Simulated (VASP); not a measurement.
Here is a VASP 6.6.1 calculation.

File INCAR:

```
PREC = Accurate
ENCUT = 550
EDIFF = 1E-8
ISMEAR = 0
SIGMA = 0.01
LREAL = False
LASPH = True
NELM = 120
ALGO = Normal
ISIF = 3
LWAVE = False
LCHARG = False
METAGGA = R2SCAN
LMIXTAU = True
IBRION = 6
NFREE = 2
POTIM = 0.015
NSW = 1
GGA_COMPAT = False
```

The input KPOINTS:

```
regular mesh
0
Gamma
  8 8 8
```

The input POSCAR:

```
AgI
1.0
    0.0000000000      3.0165848522      3.0165848522
    3.0165848522      0.0000000000      3.0165848522
    3.0165848522      3.0165848522      0.0000000000
Ag I
1 1
Direct
    0.0000000000      0.0000000000      0.0000000000
    0.7500000000      0.7500000000      0.7500000000
```

Potentials or basis: VASP PAW PBE potentials, release 64 (Ag, I).

Run with:

```console
$ cat potpaw_PBE.64/Ag/POTCAR potpaw_PBE.64/I/POTCAR > POTCAR
$ mpirun -np 1 vasp_std > vasp.out
```

Q: Estimate the elastic constants C11, C12, C44.

A: 88, 101, -14 GPa.

Q: Predict the Voigt bulk modulus.

A: 97 GPa.

Q: Estimate the highest phonon frequency at Γ, LO-TO splitting left out.

A: 171 cm⁻¹.

Clamped-ion elastic tensor (GPa):
```
 88 101 101   0   0   0
101  88 101   0   0   0
101 101  88   0   0   0
  0   0   0  68   0   0
  0   0   0   0  68   0
  0   0   0   0   0  68
```

Note on the elastic constants: the cell is under a pressure of 14.7 GPa, the mean of the first three numbers on the first "in kB" line of OUTCAR. By convention, VASP's IBRION = 6 tables give the curvature of the energy in logarithmic strain, while the moduli and stability follow from the slopes of stress against strain. In a stressed cell the two differ by the pressure in the nine constants of the upper-left block (C11, C12, …, C33). So 14.7 GPa was added to those nine, and the others, such as C44, are unchanged. That makes C11 88 GPa in place of 73, and the Voigt bulk modulus 97 GPa in place of 82.

Caveat: the cell is under stress, which shifts elastic constants; the elastic tensor has a negative eigenvalue, so either the cell is unstable as it stands or the mesh is too thin; the PAW data sets were made with another functional, which shifts forces and pressure a little.

Cost: the r2SCAN elastic-constant run behind this (2 atoms in its input) took 41 min (wall time) on one MPI rank of Intel Xeon 6975P-C (Granite Rapids). The host was shared, so the time is rough.
